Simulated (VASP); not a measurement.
A run of VASP 6.6.1 is set up as follows.

File INCAR:

```
SYSTEM = BP
ALGO     = Normal         ! electronic algorithm
EDIFF    = 1E-7           ! SCF threshold, eV
EDIFFG   = -0.002         ! ionic threshold
ENCUT    = 450            ! plane-wave cutoff, eV
GGA      = PE             ! functional
GGA_COMPAT= .False.      
IBRION   = 2              ! ionic algorithm
ISIF     = 2              ! what is computed and relaxed
ISMEAR   = 0              ! smearing method
LASPH    = .True.         ! aspherical terms in the spheres
LCHARG   = .False.        ! write CHGCAR
LREAL    = .False.        ! projectors in reciprocal space
LWAVE    = .False.        ! write WAVECAR
NELM     = 120            ! most SCF steps
NELMIN   = 4            
NSW      = 60             ! ionic steps
PREC     = Accurate       ! precision mode
SIGMA    = 0.02           ! smearing width, eV
```

Contents of KPOINTS:

```
k-points
0
Gamma
  10 10 10
  0 0 0
```

POSCAR

```
BP
1.0
    0.0000000000      2.2514309009      2.2514309009
    2.2514309009      0.0000000000      2.2514309009
    2.2514309009      2.2514309009      0.0000000000
B P
1 1
Direct
    0.0000000000      0.0000000000      0.0000000000
    0.2500000000      0.2500000000      0.2500000000
```

Potentials or basis: VASP PAW PBE potentials, release 64 (B, P).

Run with:

```bash
$ cat potpaw_PBE.64/B/POTCAR potpaw_PBE.64/P/POTCAR > POTCAR
$ mpirun -np 1 vasp_std > vasp.out
```

Task: Predict the band gap on the k mesh.

Result: 1.21 eV (least direct gap 3.44 eV).

Final structure:
```
B P
1.0
     0.00000    2.25143    2.25143
     2.25143    0.00000    2.25143
     2.25143    2.25143    0.00000
B P
1 1
Direct
  0.00000 0.00000 0.00000
  0.25000 0.25000 0.25000
```

Caveat: the cell differs from its parent crystal (strained cell); the relaxation stopped at its first step, so nothing moved. A k mesh can miss the band edges.

The PBE relaxation behind this (2 atoms in its input) took 6.5 s (wall time) on one MPI rank of Intel Xeon (Emerald Rapids). The host was shared with other jobs.
